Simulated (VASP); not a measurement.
# Si (I4/mmm) in VASP: a series of runs

Runs on Si. Level: LDA. Tasks: single point, relaxation of cell and atoms.

All numbers are computed with VASP 6.6.1; they aren't measurements. Logs are shortened: lines on timing, memory, paths and dates and some standing lists are left out, and cuts for length are marked.

### 1 The cell of the first run

It takes space group I4/mmm (No. 139, tetragonal). The conventional cell has a = 3.271 Å, b = 3.271 Å, c = 2.610 Å, α = 90.00°, β = 90.00°, γ = 90.00°. Si (site symmetry 4/mmm) has 14 Si at 2.61 to 3.27 Å within 3.4 Å.

### 2 Single point, LDA

File INCAR:

```
SYSTEM = Si
PREC     = Accurate       ! precision mode
ENCUT    = 500            ! plane-wave cutoff, eV
EDIFF    = 1E-6           ! SCF threshold, eV
ISMEAR   = 0              ! smearing method
SIGMA    = 0.1            ! smearing width, eV
LREAL    = .FALSE.        ! projectors in reciprocal space
LASPH    = .TRUE.         ! aspherical terms in the spheres
NELM     = 120            ! most SCF steps
ALGO     = Normal         ! electronic algorithm
ISIF     = 2              ! what is computed and relaxed
LWAVE    = .FALSE.        ! write WAVECAR
LCHARG   = .FALSE.        ! write CHGCAR
NBANDS   = 8              ! bands
GGA_COMPAT= .FALSE.
```

File KPOINTS:

```
Automatic mesh
0
G
  20 20 20
  0 0 0
```

File POSCAR:

```
Si
1.0
   -1.6356629409      1.6356629409      1.3048122898
    1.6356629409     -1.6356629409      1.3048122898
    1.6356629409      1.6356629409     -1.3048122898
Si
1
Direct
    0.0000000000      0.0000000000      0.0000000000
```

Potentials or basis: VASP PAW LDA potentials, release 64 (Si).

On the command line:

```bash
> cat potpaw_LDA.64/Si/POTCAR > POTCAR
> mpirun -np 1 vasp_std > vasp.out
```

OUTCAR:

```text
SYSTEM = Si
   PREC = Accurate
   ENCUT = 500
   EDIFF = 1E-6
   ISMEAR = 0
   LREAL = .FALSE.
   LASPH = .TRUE.
   NELM = 120
   ISIF = 2

 ion  position               nearest neighbor table
   1  0.000  0.000  0.000-

  LATTYP: Found a body centered tetragonal cell.
 ALAT       =     3.2713258818
 C/A-ratio  =     0.7977268771

  Lattice vectors:

 A1 = (  -1.6356629409,   1.6356629409,   1.3048122898)
 A2 = (   1.6356629409,  -1.6356629409,   1.3048122898)
 A3 = (   1.6356629409,   1.6356629409,  -1.3048122898)

Analysis of symmetry for initial positions (statically):
=====================================================================
 Subroutine PRICEL returns:
 Original cell was already a primitive cell.

 Routine SETGRP: Setting up the symmetry group for a
 body centered tetragonal supercell.

 Subroutine GETGRP returns: Found 16 space group operations
 (whereof 16 operations were pure point group operations)
 out of a pool of 16 trial point group operations.

The static configuration has the point symmetry D_4h.

Analysis of symmetry for dynamics (positions and initial velocities):
=====================================================================
 Subroutine PRICEL returns:
 Original cell was already a primitive cell.

 Routine SETGRP: Setting up the symmetry group for a
 body centered tetragonal supercell.

 Subroutine GETGRP returns: Found 16 space group operations
 (whereof 16 operations were pure point group operations)
 out of a pool of 16 trial point group operations.

The dynamic configuration has the point symmetry D_4h.

 Subroutine INISYM returns: Found 16 space group operations
 (whereof 16 operations are pure point group operations),
 and found     1 'primitive' translations

----------------------------------------------------------------------------------------

                                     Primitive cell

  volume of cell :      13.9635

  direct lattice vectors                    reciprocal lattice vectors
    -1.635662941  1.635662941  1.304812290     0.000000000  0.305686451  0.383196881
     1.635662941 -1.635662941  1.304812290     0.305686451  0.000000000  0.383196881
     1.635662941  1.635662941 -1.304812290     0.305686451  0.305686451  0.000000000

  length of vectors
     2.655809034  2.655809034  2.655809034     0.490187777  0.490187777  0.432305925

  position of ions in fractional coordinates (direct lattice)
     0.000000000  0.000000000  0.000000000

  ion indices of the primitive-cell ions
   primitive index   ion index
                 1           1

----------------------------------------------------------------------------------------

 KPOINTS: Automatic mesh

Automatic generation of k-mesh.
 Grid dimensions read from file:
 generate k-points for:   20   20   20

 Generating k-lattice:

  Cartesian coordinates                     Fractional coordinates (reciprocal lattice)
     0.000000000  0.015284323  0.019159844     0.050000000  0.000000000 -0.000000000
     0.015284323  0.000000000  0.019159844     0.000000000  0.050000000 -0.000000000
     0.015284323  0.015284323  0.000000000     0.000000000  0.000000000  0.050000000

  Length of vectors
     0.024509389  0.024509389  0.021615296

  Shift w.r.t. Gamma in fractional coordinates (k-lattice)
     0.000000000  0.000000000  0.000000000

 Subroutine IBZKPT returns following result:
 ===========================================

 Found    641 irreducible k-points:

 Following reciprocal coordinates:
            Coordinates               Weight
  0.000000  0.000000  0.000000      1.000000
  0.050000 -0.000000  0.000000      8.000000
  0.100000 -0.000000  0.000000      8.000000
  0.150000  0.000000  0.000000      8.000000
  0.200000 -0.000000  0.000000      8.000000
  0.250000  0.000000 -0.000000      8.000000
[... 16 lines left out ...]
 -0.400000  0.050000 -0.000000     16.000000
 -0.350000  0.050000  0.000000     16.000000
 [... further k-points ...]
   k-points           NKPTS =    641   k-points in BZ     NKDIM =    641   number of bands    NBANDS=      8
   number of dos      NEDOS =    301   number of ions     NIONS =      1
   total plane-waves  NPLWV =   8000
   dimension x,y,z NGX =    20 NGY =   20 NGZ =   20
   dimension x,y,z NGXF=    40 NGYF=   40 NGZF=   40
   ions per type =               1
   NGX,Y,Z   is equivalent  to a cutoff of  12.52, 12.52, 12.52 a.u.
   NGXF,Y,Z  is equivalent  to a cutoff of  25.04, 25.04, 25.04 a.u.
 SYSTEM =  Si
   PREC   = accura    normal or accurate (medium, high low for compatibility)
   ISTART =      0    job   : 0-new  1-cont  2-samecut
   ICHARG =      2    charge: 1-file 2-atom 10-const
   ISPIN  =      1    spin polarized calculation?
   LNONCOLLINEAR =      F non collinear calculations
   LSORBIT =      F    spin-orbit coupling
   LASPH  =      T    aspherical Exc in radial PAW
   ENCUT  =  500.0 eV  36.75 Ry    6.06 a.u.   4.84  4.84  4.84*2*pi/ulx,y,z
   NELM   =    120;   NELMIN=  2; NELMDL= -5     # of ELM steps
   EDIFF  = 0.1E-05   stopping-criterion for ELM
   LREAL  =      F    real-space projection
   EDIFFG = 0.1E-04   stopping-criterion for IOM
   NSW    =      0    number of steps for IOM
   IBRION =     -1    ionic relax: 0-MD 1-quasi-New 2-CG
   NFREE  =      0    steps in history (QN), initial steepest desc. (CG)
   ISIF   =      2    stress and relaxation
   ISYM   =      2    0-nonsym 1-usesym 2-fastsym
   POTIM  = 0.5000    time-step for ionic-motion
   TEBEG  =    0.0;   TEEND  =   0.0 temperature during run
   PSTRESS=    0.0 pullay stress
   NELECT =       4.0000    total number of electrons
   NUPDOWN=      -1.0000    fix difference up-down
   EMIN   =  10.00;   EMAX   =-10.00  energy-range for DOS
   EFERMI =   0.00;   METHOD = LEGACY
   ISMEAR =     0;   SIGMA  =   0.10  broadening in eV -4-tet -1-fermi 0-gaus
   EFERMI_NEDOS =   21; number of points for ismear=-14 and -15
   IALGO  =     38    algorithm
   IMIX   =      4    mixing-type and parameters
     AMIX     =   0.40;   BMIX     =  1.00
     AMIX_MAG =   1.60;   BMIX_MAG =  1.00
  volume/ion in A,a.u.               =      13.96        94.23
  Fermi-wavevector in a.u.,A,eV,Ry     =   1.079186  2.039366 15.845920  1.164642
  Thomas-Fermi vector in A             =   2.215144
   LORBIT       =      0    0 simple, 1 ext, 2 COOP (PROOUT), +10 PAW based schemes
   GGA     = CA    functional components
   LHFCALC =     F    Hartree Fock is set to
   AEXX    =    0.0000 exact exchange contribution
   IVDW    =     0    specifies the selected vdW correction
   LEPSILON=     F    determine dielectric tensor
   LRPA    =     F    only Hartree local field effects (RPA)
 non-spin polarized calculation
 Gauss-broadening in eV      SIGMA  =   0.10
  energy-cutoff  :      500.00
  volume of cell :       13.96
 maximum number of plane-waves:       376
   NGX =  9   NGY =  9   NGZ =  9

 number of electron       4.0000000 magnetization

 Free energy of the ion-electron system (eV)
  ---------------------------------------------------
  ext. energy  EPLUGINS =         0.00000000
  ---------------------------------------------------
  free energy    TOTEN  =        -5.56303820 eV

  energy without entropy =       -5.56108569  energy(sigma->0) =       -5.56206194

 E-fermi :  10.5594     XC(G=0): -11.3961

 val. band max:       10.5487485237   @ k =  -0.4500   0.1500   0.1000
 cond. band min:      10.5696049975   @ k =   0.3000   0.2000   0.1500
 fundamental gap:      0.0208564739
 Fermi energy:        10.5594481086

 k-point     1 :       0.0000    0.0000    0.0000
  band No.  band energies     occupation
      1      -4.1464      2.00000
      2      19.9198      0.00000
      3      20.3761      0.00000
      4      20.3761      0.00000
      5      23.2617      0.00000
      6      24.5097      0.00000
      7      26.0452      0.00000
      8      26.0452      0.00000

 k-point     2 :       0.0500   -0.0000    0.0000
  band No.  band energies     occupation
      1      -4.0593      2.00000
      2      19.0326      0.00000
      3      20.1218      0.00000
      4      21.3359      0.00000
      5      22.7681      0.00000
      6      24.7219      0.00000
      7      25.5556      0.00000
      8      25.7798      0.00000

 k-point     3 :       0.1000   -0.0000    0.0000
  band No.  band energies     occupation
      1      -3.7984      2.00000
      2      18.0778      0.00000
      3      19.5579      0.00000
      4      21.1932      0.00000
      5      22.2746      0.00000
      6      24.8159      0.00000
      7      25.0007      0.00000
      8      25.7262      0.00000

 k-point     4 :       0.1500    0.0000    0.0000
  band No.  band energies     occupation
      1      -3.3643      2.00000
      2      17.2579      0.00000
      3      18.9094      0.00000
      4      19.0826      0.00000
      5      22.0377      0.00000
      6      24.2551      0.00000
      7      25.2885      0.00000
      8      26.8816      0.00000

 k-point     5 :       0.2000   -0.0000    0.0000
  band No.  band energies     occupation
      1      -2.7581      2.00000
      2      16.5836      0.00000
      3      16.7440      0.00000
      4      18.3686      0.00000
      5      21.0064      0.00000
      6      23.3405      0.00000
      7      26.7568      0.00000
      8      28.1235      0.00000
[... 177 lines left out ...]
 k-point    22 :      -0.4500    0.0500    0.0000
  band No.  band energies     occupation
      1       1.9343      2.00000
      2       7.3234      2.00000
      3      14.2862      0.00000
      4      16.5226      0.00000
      5      18.1284      0.00000
      6      20.8954      0.00000
      7      29.2732      0.00000
      8      32.1863      0.00000

 k-point    23 :      -0.4000    0.0500   -0.0000
  band No.  band energies     occupation
      1       0.6006      2.00000
      2       9.2921      2.00000
      3      14.2812      0.00000
      4      16.8521      0.00000
      5      18.4995      0.00000
      6      21.4725      0.00000
      7      29.3647      0.00000
      8      32.5929      0.00000

 k-point    24 :      -0.3500    0.0500    0.0000
  band No.  band energies     occupation
      1      -0.5730      2.00000
      2      11.3917      0.00000
      3      14.4275      0.00000
      4      17.1981      0.00000
      5      19.1370      0.00000
      6      22.1931      0.00000
      7      29.2887      0.00000
      8      31.2050      0.00000

 [... further k-points ...]

------------------------ aborting loop because EDIFF is reached ----------------------------------------

  FORCE on cell =-STRESS in cart. coord.  units (eV):
  Direction    XX          YY          ZZ          XY          YZ          ZX
  --------------------------------------------------------------------------------------
  -------------------------------------------------------------------------------------
  Total        0.0050489      0.0050489      0.0071474      0.0000000      0.0000000      0.0000000
  in kB        0.5793096      0.5793096      0.8200917      0.0000000      0.0000000      0.0000000
  external PRESSURE =       0.6595703 kB  Pullay stress =       0.0000000 kB

 VOLUME and BASIS-vectors are now :
 -----------------------------------------------------------------------------
  energy-cutoff  :      500.00
  volume of cell :       13.96
      direct lattice vectors                 reciprocal lattice vectors
    -1.635662941  1.635662941  1.304812290     0.000000000  0.305686451  0.383196881
     1.635662941 -1.635662941  1.304812290     0.305686451  0.000000000  0.383196881
     1.635662941  1.635662941 -1.304812290     0.305686451  0.305686451  0.000000000

 POSITION                                       TOTAL-FORCE (eV/Angst)
 -----------------------------------------------------------------------------------
      0.00000      0.00000      0.00000        -0.000000      0.000000      0.000000
 -----------------------------------------------------------------------------------
    total drift:                                0.000000      0.000000     -0.000000

  FREE ENERGIE OF THE ION-ELECTRON SYSTEM (eV)
  ---------------------------------------------------
  free  energy   TOTEN  =        -5.5630382014 eV

  energy  without entropy=       -5.5610856852  energy(sigma->0) =       -5.56206194
```

It took 37 s on 1 thread of Intel Xeon (Emerald Rapids), shared host; peak memory 0.16 GiB.

Results:

```
Free energy            : -5.5630 eV
Pressure               : 0.1 GPa
Band gap on the k mesh : zero (bands 2 and 3 overlap by 13.17 eV)
```

Levels at points of the mesh, in eV from the Fermi level:
| k point | band 1 | band 2 | band 3 | band 4 | band 5 | band 6 |
| --- | --- | --- | --- | --- | --- | --- |
| (0.00, 0.00, 0.00) | -14.71 | 9.36 | 9.82 | 9.82 | 12.70 | 13.95 |
| (0.50, 0.00, 0.00) | -6.39 | -5.97 | 4.73 | 6.27 | 6.42 | 9.25 |
| (0.50, 0.50, 0.00) | -8.65 | -7.41 | 9.31 | 11.78 | 11.87 | 11.88 |
| (0.50, 0.50, 0.50) | -2.52 | -2.52 | -1.77 | 1.15 | 4.61 | 6.98 |

### 3 Relaxation of cell and atoms, LDA

File INCAR:

```
SYSTEM = Si
PREC = Accurate
ENCUT = 500
EDIFF = 1E-7
ISMEAR = 0
SIGMA = 0.1
LREAL = .False.
LASPH = .True.
NELM = 120
ALGO = Normal
ISIF = 3
LWAVE = .False.
LCHARG = .False.
GGA = CA
IBRION = 2
NSW = 100
EDIFFG = -0.005
GGA_COMPAT = .False.
NELMIN = 4
```

File KPOINTS:

```
regular mesh
0
Gamma
  20 20 20
  0 0 0
```

File POSCAR:

```
Si
1.0
   -1.6269149300      1.6269149300      1.3203298500
    1.6269149300     -1.6269149300      1.3203298500
    1.6269149300      1.6269149300     -1.3203298500
Si
1
Direct
    0.0000000000      0.0000000000      0.0000000000
```

Potentials or basis: VASP PAW LDA potentials, release 64 (Si).

On the command line:

```bash
> cat potpaw_LDA.64/Si/POTCAR > POTCAR
> mpirun -np 1 vasp_std > vasp.out
```

It took 2.7 min on 1 thread of Intel Xeon (Emerald Rapids), shared host; peak memory 0.15 GiB.

Results (log left out):

* Free energy: -5.5630 eV
* Relaxed volume: 13.98 Å³/atom
* Relaxed cell: a = 2.657 Å, b = 2.657 Å, c = 2.657 Å, α = 103.97°, β = 103.97°, γ = 121.15°
* Space group after relaxing (to 0.1 Å): I4/mmm (No. 139)
* Energy gained by relaxing: 0.4 meV/atom
* Ionic steps: 11
* Pressure after relaxing: 0.0 GPa
* Band gap on the k mesh: zero (bands 2 and 3 overlap by 13.17 eV)

Step by step:
```tsv
step	energy change (eV)	largest force (eV/Å)	pressure (GPa)	volume (Å³)
1	0.0000	0.0000	-0.18	13.98
2	-0.0001	0.0000	0.06	13.95
3	-0.0001	0.0000	0.24	13.92
4	-0.0002	0.0000	0.18	13.94
5	-0.0004	0.0000	0.00	13.97
6	0.0006	0.0000	-0.22	14.04
7	-0.0004	0.0000	-0.05	13.98
8	-0.0004	0.0000	-0.06	13.98
9	-0.0004	0.0000	-0.06	13.98
10	-0.0004	0.0000	0.03	13.97
11	-0.0004	0.0000	-0.03	13.98
```

Final structure:
```
Si
1.0
    -1.63623    1.63623    1.30518
     1.63623   -1.63623    1.30518
     1.63623    1.63623   -1.30518
Si
1
Direct
  0.00000 0.00000 0.00000
```

Levels at points of the mesh, in eV from the Fermi level:
```tsv
k point	band 1	band 2	band 3	band 4	band 5	band 6
(0.00, 0.00, 0.00)	-14.70	9.36	9.81	9.81	12.70	13.94
(0.50, 0.00, 0.00)	-6.38	-5.97	4.72	6.27	6.41	9.24
(0.50, 0.50, 0.00)	-8.65	-7.40	9.30	11.77	11.86	11.87
(0.50, 0.50, 0.50)	-2.52	-2.52	-1.77	1.15	4.60	6.98
```

The gap in the log of VASP goes by the Fermi energy; the results here count the filled bands.